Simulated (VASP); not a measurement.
# BeSi (R-3m) in VASP: further runs

The runs below take BeSi through relaxation of cell and atoms, single point, with PBE.

All numbers are computed with VASP 6.6.1; they aren't measurements. Logs are shortened: lines on timing, memory, paths and dates and some standing lists are left out, and cuts for length are marked.

**1. The cell of the first run**

Symmetry: R-3m, No. 166, trigonal system. Conventional cell: a = 2.493 Å, b = 2.493 Å, c = 12.857 Å, α = 90.00°, β = 90.00°, γ = 120.00°. Be (site symmetry -3m) has 6 Be at 2.49 Å and 6 Si at 2.58 Å within 3.3 Å. Si (site symmetry -3m) has 6 Si at 2.49 Å and 6 Be at 2.58 Å within 3.3 Å.

**2. Relaxation of cell and atoms, PBE**

INCAR reads:

```
SYSTEM = BeSi
PREC = Accurate
ENCUT = 600
EDIFF = 1E-7
ISMEAR = 0
SIGMA = 0.1
LREAL = .False.
LASPH = .True.
NELM = 120
ALGO = Normal
ISIF = 3
LWAVE = .False.
LCHARG = .False.
GGA = PE
IBRION = 2
NSW = 90
EDIFFG = -0.04
GGA_COMPAT = .False.
NELMIN = 4
```

KPOINTS reads:

```
Automatic mesh
0
Gamma
  12 12 12
  0 0 0
```

POSCAR reads:

```
BeSi
1.0
    1.2467259226      0.7197975470      4.2856827086
   -1.2467259226      0.7197975470      4.2856827086
    0.0000000000     -1.4395950941      4.2856827086
Be Si
1 1
Direct
    0.0000000000      0.0000000000      0.0000000000
    0.5000000000      0.5000000000      0.5000000000
```

Potentials or basis: VASP PAW PBE potentials, release 64 (Be, Si).

Started as:

```console
> cat potpaw_PBE.64/Be/POTCAR potpaw_PBE.64/Si/POTCAR > POTCAR
> mpirun -np 1 vasp_std > vasp.out
```

OUTCAR:

```text
SYSTEM = BeSi
   PREC = Accurate
   ENCUT = 600
   EDIFF = 1E-7
   ISMEAR = 0
   LREAL = .False.
   LASPH = .True.
   NELM = 120
   ISIF = 3
   GGA = PE
   IBRION = 2
   NSW = 90
   EDIFFG = -0.04
   NELMIN = 4

 ion  position               nearest neighbor table
   1  0.000  0.000  0.000-   2 2.58   2 2.58   2 2.58   2 2.58   2 2.58   2 2.58
   2  0.500  0.500  0.500-   1 2.58   1 2.58   1 2.58   1 2.58   1 2.58   1 2.58

  LATTYP: Found a trigonal (rhomboedric) cell.
 ALAT       =     4.5210076657
 COS(alpha) =     0.8479097099

  Lattice vectors:

 A1 = (   1.2467259226,   0.7197975470,   4.2856827086)
 A2 = (  -1.2467259226,   0.7197975470,   4.2856827086)
 A3 = (   0.0000000000,  -1.4395950941,   4.2856827086)

Analysis of symmetry for initial positions (statically):
=====================================================================
 Subroutine PRICEL returns:
 Original cell was already a primitive cell.

 Routine SETGRP: Setting up the symmetry group for a
 trigonal (rhombohedral) supercell.

 Subroutine GETGRP returns: Found 12 space group operations
 (whereof 12 operations were pure point group operations)
 out of a pool of 12 trial point group operations.

The static configuration has the point symmetry D_3d.

Analysis of symmetry for dynamics (positions and initial velocities):
=====================================================================
 Subroutine PRICEL returns:
 Original cell was already a primitive cell.

 Routine SETGRP: Setting up the symmetry group for a
 trigonal (rhombohedral) supercell.

 Subroutine GETGRP returns: Found 12 space group operations
 (whereof 12 operations were pure point group operations)
 out of a pool of 12 trial point group operations.

The dynamic configuration has the point symmetry D_3d.

 Subroutine INISYM returns: Found 12 space group operations
 (whereof 12 operations are pure point group operations),
 and found     1 'primitive' translations

----------------------------------------------------------------------------------------

                                     Primitive cell

  volume of cell :      23.0756

  direct lattice vectors                    reciprocal lattice vectors
     1.246725923  0.719797547  4.285682709     0.401050456  0.231546589  0.077778351
    -1.246725923  0.719797547  4.285682709    -0.401050456  0.231546589  0.077778351
     0.000000000 -1.439595094  4.285682709     0.000000000 -0.463093178  0.077778351

  length of vectors
     4.521007666  4.521007666  4.521007666     0.469579347  0.469579347  0.469579347

  position of ions in fractional coordinates (direct lattice)
     0.000000000  0.000000000  0.000000000
     0.500000000  0.500000000  0.500000000

  ion indices of the primitive-cell ions
   primitive index   ion index
                 1           1
                 2           2

----------------------------------------------------------------------------------------

 KPOINTS: Automatic mesh

Automatic generation of k-mesh.
 Grid dimensions read from file:
 generate k-points for:   12   12   12

 Generating k-lattice:

  Cartesian coordinates                     Fractional coordinates (reciprocal lattice)
     0.033420871  0.019295549  0.006481529     0.083333333 -0.000000000  0.000000000
    -0.033420871  0.019295549  0.006481529    -0.000000000  0.083333333  0.000000000
     0.000000000 -0.038591098  0.006481529    -0.000000000 -0.000000000  0.083333333

  Length of vectors
     0.039131612  0.039131612  0.039131612

  Shift w.r.t. Gamma in fractional coordinates (k-lattice)
     0.000000000  0.000000000  0.000000000

 Subroutine IBZKPT returns following result:
 ===========================================

 Found    189 irreducible k-points:

 Following reciprocal coordinates:
            Coordinates               Weight
  0.000000  0.000000  0.000000      1.000000
  0.083333 -0.000000 -0.000000      6.000000
  0.166667  0.000000  0.000000      6.000000
  0.250000  0.000000  0.000000      6.000000
  0.333333  0.000000 -0.000000      6.000000
  0.416667  0.000000  0.000000      6.000000
[... 16 lines left out ...]
  0.500000  0.166667  0.000000     12.000000
 -0.416667  0.166667 -0.000000     12.000000
 [... further k-points ...]
   k-points           NKPTS =    189   k-points in BZ     NKDIM =    189   number of bands    NBANDS=      7
   number of dos      NEDOS =    301   number of ions     NIONS =      2
   total plane-waves  NPLWV =  46656
   dimension x,y,z NGX =    36 NGY =   36 NGZ =   36
   dimension x,y,z NGXF=    72 NGYF=   72 NGZF=   72
   ions per type =               1   1
   NGX,Y,Z   is equivalent  to a cutoff of  13.24, 13.24, 13.24 a.u.
   NGXF,Y,Z  is equivalent  to a cutoff of  26.48, 26.48, 26.48 a.u.
 SYSTEM =  BeSi
   PREC   = accura    normal or accurate (medium, high low for compatibility)
   ISTART =      0    job   : 0-new  1-cont  2-samecut
   ICHARG =      2    charge: 1-file 2-atom 10-const
   ISPIN  =      1    spin polarized calculation?
   LNONCOLLINEAR =      F non collinear calculations
   LSORBIT =      F    spin-orbit coupling
   LASPH  =      T    aspherical Exc in radial PAW
   ENCUT  =  600.0 eV  44.10 Ry    6.64 a.u.   9.03  9.03  9.03*2*pi/ulx,y,z
   NELM   =    120;   NELMIN=  4; NELMDL= -5     # of ELM steps
   EDIFF  = 0.1E-06   stopping-criterion for ELM
   LREAL  =      F    real-space projection
   EDIFFG = -.4E-01   stopping-criterion for IOM
   NSW    =     90    number of steps for IOM
   IBRION =      2    ionic relax: 0-MD 1-quasi-New 2-CG
   NFREE  =      1    steps in history (QN), initial steepest desc. (CG)
   ISIF   =      3    stress and relaxation
   ISYM   =      2    0-nonsym 1-usesym 2-fastsym
   POTIM  = 0.5000    time-step for ionic-motion
   TEBEG  =    0.0;   TEEND  =   0.0 temperature during run
   PSTRESS=    0.0 pullay stress
   NELECT =       6.0000    total number of electrons
   NUPDOWN=      -1.0000    fix difference up-down
   EMIN   =  10.00;   EMAX   =-10.00  energy-range for DOS
   EFERMI =   0.00;   METHOD = LEGACY
   ISMEAR =     0;   SIGMA  =   0.10  broadening in eV -4-tet -1-fermi 0-gaus
   EFERMI_NEDOS =   21; number of points for ismear=-14 and -15
   IALGO  =     38    algorithm
   IMIX   =      4    mixing-type and parameters
     AMIX     =   0.40;   BMIX     =  1.00
     AMIX_MAG =   1.60;   BMIX_MAG =  1.00
  volume/ion in A,a.u.               =      11.54        77.86
  Fermi-wavevector in a.u.,A,eV,Ry     =   1.044899  1.974573 14.855034  1.091814
  Thomas-Fermi vector in A             =   2.179672
   LORBIT       =      0    0 simple, 1 ext, 2 COOP (PROOUT), +10 PAW based schemes
   GGA     = PE    functional components
   LHFCALC =     F    Hartree Fock is set to
   AEXX    =    0.0000 exact exchange contribution
   IVDW    =     0    specifies the selected vdW correction
   LEPSILON=     F    determine dielectric tensor
   LRPA    =     F    only Hartree local field effects (RPA)
 conjugate gradient relaxation of ions
 non-spin polarized calculation
 Gauss-broadening in eV      SIGMA  =   0.10
  energy-cutoff  :      600.00
  volume of cell :       23.08
 maximum number of plane-waves:       785
   NGX = 17   NGY = 17   NGZ = 17

--------------------------------------- Ionic step        1  -------------------------------------------

 number of electron       6.0000000 magnetization

 Free energy of the ion-electron system (eV)
  ---------------------------------------------------
  ext. energy  EPLUGINS =         0.00000000
  ---------------------------------------------------
  free energy    TOTEN  =        -8.33178254 eV

  energy without entropy =       -8.32872180  energy(sigma->0) =       -8.33025217

------------------------ aborting loop because EDIFF is reached ----------------------------------------

  FORCE on cell =-STRESS in cart. coord.  units (eV):
  Direction    XX          YY          ZZ          XY          YZ          ZX
  --------------------------------------------------------------------------------------
  -------------------------------------------------------------------------------------
  Total        0.5220990      0.5220990     -1.1459053      0.0000000      0.0000000     -0.0000000
  in kB       36.2502374     36.2502374    -79.5621851      0.0000000      0.0000000     -0.0000000
  external PRESSURE =      -2.3539034 kB  Pullay stress =       0.0000000 kB
[... 89 lines left out ...]
  FREE ENERGIE OF THE ION-ELECTRON SYSTEM (eV)
  ---------------------------------------------------
  free  energy   TOTEN  =        -8.3916081297 eV

  energy  without entropy=       -8.3878716312  energy(sigma->0) =       -8.38973988

[... ionic steps 4 to 14 ...]

--------------------------------------- Ionic step       15  -------------------------------------------

 number of electron       6.0000000 magnetization

------------------------ aborting loop because EDIFF is reached ----------------------------------------

  FORCE on cell =-STRESS in cart. coord.  units (eV):
  Direction    XX          YY          ZZ          XY          YZ          ZX
  --------------------------------------------------------------------------------------
  -------------------------------------------------------------------------------------
  Total       -0.0879931     -0.0879931     -0.1396574      0.0000000      0.0000000      0.0000000
  in kB       -5.8987462     -5.8987462     -9.3621399      0.0000000      0.0000000      0.0000000
  external PRESSURE =      -7.0532107 kB  Pullay stress =       0.0000000 kB
[... 57 lines left out ...]
  energy  without entropy=       -8.4458262455  energy(sigma->0) =       -8.44702694

--------------------------------------- Ionic step       17  -------------------------------------------

 number of electron       6.0000000 magnetization

 Free energy of the ion-electron system (eV)
  ---------------------------------------------------
  ext. energy  EPLUGINS =         0.00000000
  ---------------------------------------------------
  free energy    TOTEN  =        -8.44933160 eV

  energy without entropy =       -8.44695489  energy(sigma->0) =       -8.44814325

 E-fermi :   8.4724     XC(G=0): -10.7235

 val. band max:        8.4212607435   @ k =  -0.4167   0.0833  -0.0000
 cond. band min:       8.4855674532   @ k =   0.3333   0.1667  -0.0000
 fundamental gap:      0.0643067097
 Fermi energy:         8.4724332537

 k-point     1 :       0.0000    0.0000    0.0000
  band No.  band energies     occupation
      1      -4.8031      2.00000
      2       5.0112      2.00000
      3       8.8912      0.00000
      4      15.6471      0.00000
      5      15.6471      0.00000
      6      19.5258      0.00000
      7      19.5258      0.00000
[... 221 lines left out ...]
 k-point    24 :      -0.4167    0.1667   -0.0000
  band No.  band energies     occupation
      1       1.1290      2.00000
      2       2.4089      2.00000
      3       7.5753      2.00000
      4       8.3229      1.96550
      5      10.7731      0.00000
      6      12.0234      0.00000
      7      15.4095      0.00000

 [... further k-points ...]

------------------------ aborting loop because EDIFF is reached ----------------------------------------

  FORCE on cell =-STRESS in cart. coord.  units (eV):
  Direction    XX          YY          ZZ          XY          YZ          ZX
  --------------------------------------------------------------------------------------
  -------------------------------------------------------------------------------------
  Total        0.0015102      0.0015102     -0.0020367      0.0000000      0.0000000      0.0000000
  in kB        0.1019656      0.1019656     -0.1375162      0.0000000      0.0000000      0.0000000
  external PRESSURE =       0.0221383 kB  Pullay stress =       0.0000000 kB
[... 17 lines left out ...]
  FREE ENERGIE OF THE ION-ELECTRON SYSTEM (eV)
  ---------------------------------------------------
  free  energy   TOTEN  =        -8.4493316047 eV

  energy  without entropy=       -8.4469548906  energy(sigma->0) =       -8.44814325

 reached required accuracy - stopping structural energy minimisation
```

It took 8.6 min on 1 thread of Intel Xeon 8481C, shared host; peak memory 0.24 GiB.

What came out:

```
Free energy                           : -8.4493 eV
Relaxed volume                        : 11.86 Å³/atom
Relaxed cell                          : a = 3.827 Å, b = 3.827 Å, c = 3.827 Å, α = 43.10°, β = 43.10°, γ = 43.10°
Space group after relaxing (to 0.1 Å) : R-3m (No. 166)
Energy gained by relaxing             : 58.8 meV/atom
Ionic steps                           : 17
Pressure after relaxing               : 0.0 GPa
Band gap on the k mesh                : zero (bands 3 and 4 overlap by 10.25 eV)
```

The path:
| step | energy change (eV) | largest force (eV/Å) | pressure (GPa) | volume (Å³) |
| --- | --- | --- | --- | --- |
| 1 | 0.0000 | 0.0000 | -0.24 | 23.08 |
| 2 | -0.0367 | 0.0000 | -0.94 | 23.01 |
| 3 | -0.0598 | 0.0000 | -1.04 | 22.91 |
| 4 | -0.0860 | 0.0000 | 0.59 | 22.64 |
| 5 | -0.0462 | 0.0000 | 11.37 | 21.75 |
| 6 | -0.0906 | 0.0000 | 2.92 | 22.42 |
| 7 | -0.0897 | 0.0000 | 3.75 | 22.34 |
| 8 | -0.1002 | 0.0000 | -2.80 | 23.95 |
| 9 | -0.1030 | 0.0000 | -1.05 | 23.46 |
| 10 | -0.1030 | 0.0000 | -0.81 | 23.40 |
| 11 | -0.1092 | 0.0000 | -0.87 | 23.60 |
| 12 | -0.1159 | 0.0000 | -0.62 | 24.00 |
| 13 | -0.1165 | 0.0000 | -0.80 | 23.83 |
| 14 | -0.1172 | 0.0000 | -0.72 | 23.89 |
| 15 | -0.1172 | 0.0000 | -0.71 | 23.90 |
| 16 | -0.1164 | 0.0000 | 1.27 | 23.44 |
| 17 | -0.1175 | 0.0000 | 0.00 | 23.73 |

Final structure:
```yaml
crystal:
  lattice:
    - [1.40583, 0.81166, 3.46603]
    - [-1.40583, 0.81166, 3.46603]
    - [0.00000, -1.62332, 3.46603]
  atoms:
    - { symbol: Be, position: [0.00000, 0.00000, 0.00000] }
    - { symbol: Si, position: [0.50000, 0.50000, 0.50000] }
```

Caveat: a cell axis changed by over 15 % at a fixed basis, so the end point is rough.

**3. Single point, PBE**

This run uses another cell than the first one, of 10.90 Å³/atom.

INCAR reads:

```
SYSTEM = BeSi
PREC = Accurate
ENCUT = 600
EDIFF = 1E-6
ISMEAR = 0
SIGMA = 0.1
LREAL = .FALSE.
LASPH = .TRUE.
NELM = 120
ALGO = Normal
ISIF = 2
LWAVE = .FALSE.
LCHARG = .TRUE.
GGA = PE
LELF = .TRUE.
LVHAR = .TRUE.
NBANDS = 10
GGA_COMPAT = .FALSE.
```

KPOINTS reads:

```
Automatic mesh
0
G
  12 12 12
  0 0 0
```

POSCAR reads:

```
BeSi
1.0
    1.2547670030      0.7244400669      3.9966652687
   -1.2547670030      0.7244400669      3.9966652687
    0.0000000000     -1.4488801339      3.9966652687
Be Si
1 1
Direct
    0.0000000000      0.0000000000      0.0000000000
    0.5000000000      0.5000000000      0.5000000000
```

Potentials or basis: VASP PAW PBE potentials, release 64 (Be, Si).

Started as:

```console
> cat potpaw_PBE.64/Be/POTCAR potpaw_PBE.64/Si/POTCAR > POTCAR
> mpirun -np 1 vasp_std > vasp.out
```

Run time: 55 s. Hardware: 1 thread of Intel Xeon (Emerald Rapids), shared host; peak memory 0.22 GiB.

The run converged. Its results:

| Property | Result |
| --- | --- |
| Free energy | -8.3767 eV |
| Pressure | 4.8 GPa |
| Band gap on the k mesh | zero (bands 3 and 4 overlap by 6.72 eV) |

Stress tensor (GPa, compression positive):
```
6.76 0.00 0.00
0.00 6.76 0.00
0.00 0.00 0.89
```

Levels at points of the mesh, in eV from the Fermi level:
| k point | band 1 | band 2 | band 3 | band 4 | band 5 | band 6 | band 7 |
| --- | --- | --- | --- | --- | --- | --- | --- |
| (0.00, 0.00, 0.00) | -14.53 | -6.32 | -3.56 | 11.84 | 11.84 | 13.46 | 13.46 |
| (0.50, 0.00, 0.00) | -7.20 | -7.03 | -1.26 | -0.16 | 3.97 | 6.76 | 7.10 |
| (0.50, 0.50, 0.00) | -7.13 | -6.06 | -3.90 | -0.40 | 5.49 | 6.39 | 7.29 |
| (0.50, 0.50, 0.50) | -13.84 | -9.75 | 4.01 | 6.29 | 11.39 | 11.39 | 12.99 |

Caveat: the stress differs along the axes, from 1 to 7 GPa.

The gap in the log of VASP goes by the Fermi energy; the results here count the filled bands.